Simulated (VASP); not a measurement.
# LiGeN (P-6m2) in VASP: a series of runs, part 2 of 2

VASP 6.6.1. The steps go on from the part before.

**3. Single point, PBE**

This run uses another cell than the first one, of 13.48 Å³/atom.

INCAR reads:

```
SYSTEM = LiGeN
ALGO = Normal
EDIFF = 1E-6
ENCUT = 750
GGA = PE
GGA_COMPAT = .False.
ISIF = 2
ISMEAR = 0
LASPH = .True.
LCHARG = .True.
LELF = .True.
LREAL = .False.
LVHAR = .True.
LWAVE = .False.
NBANDS = 18
NELM = 120
PREC = Accurate
SIGMA = 0.15
```

KPOINTS reads:

```
k-points
0
Gamma
  4 4 4
  0 0 0
```

POSCAR reads:

```
LiGeN
1.0
    3.5264179449     -0.0000000026      0.0000000000
   -1.7632089702      3.0539675260      0.0000000000
    0.0000000000      0.0000000000      3.7540024688
Li Ge N
1 1 1
Direct
    0.0000000000      0.0000000000      0.0000000000
    0.6666666667      0.3333333333      0.5000000000
    0.3333333333      0.6666666667      0.5000000000
```

Potentials or basis: VASP PAW PBE potentials, release 64 (Li_sv, Ge_d, N).

On the command line:

```sh
$ cat potpaw_PBE.64/Li_sv/POTCAR potpaw_PBE.64/Ge_d/POTCAR potpaw_PBE.64/N/POTCAR > POTCAR
$ mpirun -np 1 vasp_std > vasp.out
```

OUTCAR:

```text
SYSTEM = LiGeN
   EDIFF = 1E-6
   ENCUT = 750
   GGA = PE
   ISIF = 2
   ISMEAR = 0
   LASPH = .True.
   LREAL = .False.
   NELM = 120
   PREC = Accurate

 ion  position               nearest neighbor table
   1  0.000  0.000  0.000-
   2  0.667  0.333  0.500-   3 2.04   3 2.04   3 2.04
   3  0.333  0.667  0.500-   2 2.04   2 2.04   2 2.04

  LATTYP: Found a hexagonal cell.
 ALAT       =     3.5264179449
 C/A-ratio  =     1.0645370252

  Lattice vectors:

 A1 = (   3.5264179449,  -0.0000000026,   0.0000000000)
 A2 = (  -1.7632089702,   3.0539675260,   0.0000000000)
 A3 = (   0.0000000000,   0.0000000000,   3.7540024688)

Analysis of symmetry for initial positions (statically):
=====================================================================
 Subroutine PRICEL returns:
 Original cell was already a primitive cell.

 Routine SETGRP: Setting up the symmetry group for a
 hexagonal supercell.

 Subroutine GETGRP returns: Found 12 space group operations
 (whereof 12 operations were pure point group operations)
 out of a pool of 24 trial point group operations.

The static configuration has the point symmetry D_3h.

Analysis of symmetry for dynamics (positions and initial velocities):
=====================================================================
 Subroutine PRICEL returns:
 Original cell was already a primitive cell.

 Routine SETGRP: Setting up the symmetry group for a
 hexagonal supercell.

 Subroutine GETGRP returns: Found 12 space group operations
 (whereof 12 operations were pure point group operations)
 out of a pool of 24 trial point group operations.

The dynamic configuration has the point symmetry D_3h.

 Subroutine INISYM returns: Found 12 space group operations
 (whereof 12 operations are pure point group operations),
 and found     1 'primitive' translations

----------------------------------------------------------------------------------------

                                     Primitive cell

  volume of cell :      40.4290

  direct lattice vectors                    reciprocal lattice vectors
     3.526417945 -0.000000003  0.000000000     0.283573875  0.163721453  0.000000000
    -1.763208970  3.053967526  0.000000000     0.000000000  0.327442906  0.000000000
     0.000000000  0.000000000  3.754002469     0.000000000  0.000000000  0.266382350

  length of vectors
     3.526417945  3.526417945  3.754002469     0.327442906  0.327442906  0.266382350

  position of ions in fractional coordinates (direct lattice)
     0.000000000  0.000000000  0.000000000
     0.666666667  0.333333333  0.500000000
     0.333333333  0.666666667  0.500000000

  ion indices of the primitive-cell ions
   primitive index   ion index
                 1           1
                 2           2
                 3           3

----------------------------------------------------------------------------------------

 KPOINTS: k-points

Automatic generation of k-mesh.
 Grid dimensions read from file:
 generate k-points for:    4    4    4

 Generating k-lattice:

  Cartesian coordinates                     Fractional coordinates (reciprocal lattice)
     0.070893469  0.040930363  0.000000000     0.250000000  0.000000000  0.000000000
     0.000000000  0.081860726  0.000000000    -0.000000000  0.250000000  0.000000000
     0.000000000  0.000000000  0.066595588     0.000000000  0.000000000  0.250000000

  Length of vectors
     0.081860726  0.081860726  0.066595588

  Shift w.r.t. Gamma in fractional coordinates (k-lattice)
     0.000000000  0.000000000  0.000000000

 Subroutine IBZKPT returns following result:
 ===========================================

 Found     12 irreducible k-points:

 Following reciprocal coordinates:
            Coordinates               Weight
  0.000000  0.000000  0.000000      1.000000
  0.250000  0.000000  0.000000      6.000000
  0.500000  0.000000  0.000000      3.000000
  0.250000  0.250000  0.000000      6.000000
  0.000000  0.000000  0.250000      2.000000
  0.250000  0.000000  0.250000     12.000000
  0.500000  0.000000  0.250000      6.000000
  0.250000  0.250000  0.250000     12.000000
  0.000000  0.000000  0.500000      1.000000
  0.250000  0.000000  0.500000      6.000000
  0.500000  0.000000  0.500000      3.000000
  0.250000  0.250000  0.500000      6.000000
   k-points           NKPTS =     12   k-points in BZ     NKDIM =     12   number of bands    NBANDS=     18
   number of dos      NEDOS =    301   number of ions     NIONS =      3
   total plane-waves  NPLWV =  36864
   dimension x,y,z NGX =    32 NGY =   32 NGZ =   36
   dimension x,y,z NGXF=    64 NGYF=   64 NGZF=   72
   ions per type =               1   1   1
   NGX,Y,Z   is equivalent  to a cutoff of  15.09, 15.09, 15.94 a.u.
   NGXF,Y,Z  is equivalent  to a cutoff of  30.17, 30.17, 31.89 a.u.
 SYSTEM =  LiGeN
   PREC   = accura    normal or accurate (medium, high low for compatibility)
   ISTART =      0    job   : 0-new  1-cont  2-samecut
   ICHARG =      2    charge: 1-file 2-atom 10-const
   ISPIN  =      1    spin polarized calculation?
   LNONCOLLINEAR =      F non collinear calculations
   LSORBIT =      F    spin-orbit coupling
   LASPH  =      T    aspherical Exc in radial PAW
   ENCUT  =  750.0 eV  55.12 Ry    7.42 a.u.   7.87  7.87  8.38*2*pi/ulx,y,z
   NELM   =    120;   NELMIN=  2; NELMDL= -5     # of ELM steps
   EDIFF  = 0.1E-05   stopping-criterion for ELM
   LREAL  =      F    real-space projection
   EDIFFG = 0.1E-04   stopping-criterion for IOM
   NSW    =      0    number of steps for IOM
   IBRION =     -1    ionic relax: 0-MD 1-quasi-New 2-CG
   NFREE  =      0    steps in history (QN), initial steepest desc. (CG)
   ISIF   =      2    stress and relaxation
   ISYM   =      2    0-nonsym 1-usesym 2-fastsym
   POTIM  = 0.5000    time-step for ionic-motion
   TEBEG  =    0.0;   TEEND  =   0.0 temperature during run
   PSTRESS=    0.0 pullay stress
   NELECT =      22.0000    total number of electrons
   NUPDOWN=      -1.0000    fix difference up-down
   EMIN   =  10.00;   EMAX   =-10.00  energy-range for DOS
   EFERMI =   0.00;   METHOD = LEGACY
   ISMEAR =     0;   SIGMA  =   0.15  broadening in eV -4-tet -1-fermi 0-gaus
   EFERMI_NEDOS =   21; number of points for ismear=-14 and -15
   IALGO  =     38    algorithm
   IMIX   =      4    mixing-type and parameters
     AMIX     =   0.40;   BMIX     =  1.00
     AMIX_MAG =   1.60;   BMIX_MAG =  1.00
  volume/ion in A,a.u.               =      13.48        90.94
  Fermi-wavevector in a.u.,A,eV,Ry     =   1.336549  2.525711 24.304939  1.786363
  Thomas-Fermi vector in A             =   2.465167
   LORBIT       =      0    0 simple, 1 ext, 2 COOP (PROOUT), +10 PAW based schemes
   GGA     = PE    functional components
   LHFCALC =     F    Hartree Fock is set to
   AEXX    =    0.0000 exact exchange contribution
   IVDW    =     0    specifies the selected vdW correction
   LEPSILON=     F    determine dielectric tensor
   LRPA    =     F    only Hartree local field effects (RPA)
 non-spin polarized calculation
 Gauss-broadening in eV      SIGMA  =   0.15
  energy-cutoff  :      750.00
  volume of cell :       40.43
 maximum number of plane-waves:      1895
 NGX is ok and might be reduce to    32
   NGX = 15   NGY = 15   NGZ = 17

 number of electron      21.9999999 magnetization

 Free energy of the ion-electron system (eV)
  ---------------------------------------------------
  ext. energy  EPLUGINS =         0.00000000
  ---------------------------------------------------
  free energy    TOTEN  =       -13.99241795 eV

  energy without entropy =      -13.98382724  energy(sigma->0) =      -13.98812260

 E-fermi :   5.0445     XC(G=0): -10.0900

 val. band max:        4.6228904361   @ k =   0.2500   0.2500   0.2500
 cond. band min:       5.0478271562   @ k =   0.5000   0.0000   0.2500
 fundamental gap:      0.4249367202
 Fermi energy:         5.0444549907

 k-point     1 :       0.0000    0.0000    0.0000
  band No.  band energies     occupation
      1     -42.0112      2.00000
      2     -19.9529      2.00000
      3     -19.9529      2.00000
      4     -19.9261      2.00000
      5     -19.8767      2.00000
      6     -19.8767      2.00000
[... 10 lines left out ...]
     17      17.1150      0.00000
     18      17.1150      0.00000
[... 214 lines left out ...]
      2     -19.9664      2.00000
      3     -19.9251      2.00000
      4     -19.8896      2.00000
      5     -19.8840      2.00000
      6     -19.8798      2.00000
[... 10 lines left out ...]
     17      17.1725      0.00000
     18      18.3986      0.00000

------------------------ aborting loop because EDIFF is reached ----------------------------------------

  FORCE on cell =-STRESS in cart. coord.  units (eV):
  Direction    XX          YY          ZZ          XY          YZ          ZX
  --------------------------------------------------------------------------------------
  -------------------------------------------------------------------------------------
  Total       -0.0018652     -0.0018652      0.1295377      0.0000000      0.0000000      0.0000000
  in kB       -0.0739167     -0.0739167      5.1335067      0.0000000      0.0000000      0.0000000
  external PRESSURE =       1.6618911 kB  Pullay stress =       0.0000000 kB

 VOLUME and BASIS-vectors are now :
 -----------------------------------------------------------------------------
  energy-cutoff  :      750.00
  volume of cell :       40.43
      direct lattice vectors                 reciprocal lattice vectors
     3.526417945 -0.000000003  0.000000000     0.283573875  0.163721453  0.000000000
    -1.763208970  3.053967526  0.000000000     0.000000000  0.327442906  0.000000000
     0.000000000  0.000000000  3.754002469     0.000000000  0.000000000  0.266382350

 POSITION                                       TOTAL-FORCE (eV/Angst)
 -----------------------------------------------------------------------------------
      0.00000      0.00000      0.00000         0.000000      0.000000      0.000000
      1.76321      1.01799      1.87700        -0.000000     -0.000000      0.000000
      0.00000      2.03598      1.87700         0.000000     -0.000000      0.000000
 -----------------------------------------------------------------------------------
    total drift:                                0.000000     -0.000000      0.000000

  FREE ENERGIE OF THE ION-ELECTRON SYSTEM (eV)
  ---------------------------------------------------
  free  energy   TOTEN  =       -13.9924179523 eV

  energy  without entropy=      -13.9838272411  energy(sigma->0) =      -13.98812260
```

Wall time 14 s (1 thread of Intel Xeon 8481C, shared host); peak memory 0.18 GiB.

Results:

| Property | Result |
| --- | --- |
| Free energy | -13.9924 eV |
| Pressure | 0.2 GPa |
| Band gap on the k mesh | zero (bands 11 and 12 overlap by 0.97 eV) |

Levels at points of the mesh, in eV from the Fermi level:
| k point | band 7 | band 8 | band 9 | band 10 | band 11 | band 12 | band 13 | band 14 | band 15 | band 16 |
| --- | --- | --- | --- | --- | --- | --- | --- | --- | --- | --- |
| (0.00, 0.00, 0.00) | -16.47 | -4.55 | -4.05 | -3.89 | -3.89 | 3.36 | 3.36 | 3.61 | 4.07 | 8.55 |
| (0.50, 0.00, 0.00) | -15.10 | -9.92 | -5.24 | -2.47 | -1.49 | 1.96 | 3.30 | 4.74 | 6.40 | 7.71 |
| (0.00, 0.00, 0.50) | -16.28 | -6.14 | -3.78 | -3.78 | -3.64 | 1.78 | 4.41 | 4.41 | 7.86 | 8.79 |
| (0.50, 0.00, 0.50) | -14.95 | -9.47 | -5.02 | -4.21 | -1.51 | -0.73 | 4.35 | 5.35 | 5.94 | 8.53 |

Caveat: the k points lie up to 0.51 Å⁻¹ apart, too coarse for converged energies and pressures of a metal.

The gap in the log of VASP goes by the Fermi energy; the results here count the filled bands.